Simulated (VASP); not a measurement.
# TiB2: single point with PBE

The system is TiB2.

```
Ti B
1.0
     6.06350    0.00000    0.00000
    -4.54763    7.87672    0.00000
     0.00000    0.00000    6.44836
Ti B
12 24
Direct
  0.00000 0.00000 0.00000
  0.00000 0.00000 0.50000
  0.00000 0.33333 0.00000
  0.00000 0.33333 0.50000
  0.00000 0.66667 0.00000
  0.00000 0.66667 0.50000
  0.50000 0.00000 0.00000
  0.50000 0.00000 0.50000
  0.50000 0.33333 0.00000
  0.50000 0.33333 0.50000
  0.50000 0.66667 0.00000
  0.50000 0.66667 0.50000
  0.16667 0.22222 0.25000
  0.33333 0.11111 0.25000
  0.16667 0.22222 0.75000
  0.33333 0.11111 0.75000
  0.16667 0.55556 0.25000
  0.33333 0.44444 0.25000
  0.16667 0.55556 0.75000
  0.33333 0.44444 0.75000
  0.16667 0.88889 0.25000
  0.33333 0.77778 0.25000
  0.16667 0.88889 0.75000
  0.33333 0.77778 0.75000
  0.66667 0.22222 0.25000
  0.83333 0.11111 0.25000
  0.66667 0.22222 0.75000
  0.83333 0.11111 0.75000
  0.66667 0.55556 0.25000
  0.83333 0.44444 0.25000
  0.66667 0.55556 0.75000
  0.83333 0.44444 0.75000
  0.66667 0.88889 0.25000
  0.83333 0.77778 0.25000
  0.66667 0.88889 0.75000
  0.83333 0.77778 0.75000
```

```json
{
  "Program": "VASP 6.6.1",
  "Task": "single point",
  "Functional": "PBE",
  "Potentials or basis": "VASP PAW PBE potentials, release 64 (Ti_sv, B)",
  "Cutoff": "520 eV",
  "k mesh": "5 × 3 × 4",
  "Occupations": "methfessel-paxton, width 0.1 eV",
  "Spin": "no spin polarisation",
  "Dipole correction": "no",
  "Further INCAR settings": "LREAL = Auto; ALGO = Normal; EDIFF = 1e-06; NBANDS = 132"
}
```

```yaml
Pressure: 0.2 GPa
Largest_force: 0.020 eV/Å
Band_gap_on_the_k_mesh: zero (bands 108 and 109 overlap by 0.59 eV)
```

Forces on the atoms (eV/Å):
```
Ti   0.000  0.000  0.000
Ti   0.000  0.000  0.000
Ti   0.000  0.000  0.000
Ti   0.000  0.000  0.000
Ti   0.000  0.000  0.000
Ti   0.000  0.000  0.000
Ti   0.000  0.000  0.000
Ti   0.000  0.000  0.000
Ti   0.000  0.000  0.000
Ti   0.000  0.000  0.000
Ti   0.000  0.000  0.000
Ti   0.000  0.000  0.000
B   -0.016 -0.012  0.000
B    0.016  0.012  0.000
B   -0.016 -0.012  0.000
B    0.016  0.012  0.000
B   -0.016 -0.012  0.000
B    0.016  0.012  0.000
B   -0.016 -0.012  0.000
B    0.016  0.012  0.000
B   -0.016 -0.012  0.000
B    0.016  0.012  0.000
B   -0.016 -0.012  0.000
B    0.016  0.012  0.000
B   -0.016 -0.012  0.000
B    0.016  0.012  0.000
B   -0.016 -0.012  0.000
B    0.016  0.012  0.000
B   -0.016 -0.012  0.000
B    0.016  0.012  0.000
B   -0.016 -0.012  0.000
B    0.016  0.012  0.000
B   -0.016 -0.012  0.000
B    0.016  0.012  0.000
B   -0.016 -0.012  0.000
B    0.016  0.012  0.000
```

Stress tensor (GPa, compression positive):
```
0.20 0.12 0.00
0.12 0.32 0.00
0.00 0.00 0.10
```

Levels at points of the mesh, in eV from the Fermi level:
```csv
k point,band 104,band 105,band 106,band 107,band 108,band 109,band 110,band 111,band 112,band 113
"(0.00, 0.00, 0.00)",-0.53,-0.53,-0.41,-0.41,-0.16,-0.16,0.00,0.00,0.47,0.47
"(0.00, 0.00, 0.50)",-1.82,-1.82,-1.82,0.43,0.43,0.63,0.63,0.64,0.64,1.63
```

Run time: 27 min on 4 MPI ranks on Oxide Virtual Turin-like Processor, on a shared host, peak memory 0.77 GiB a rank.
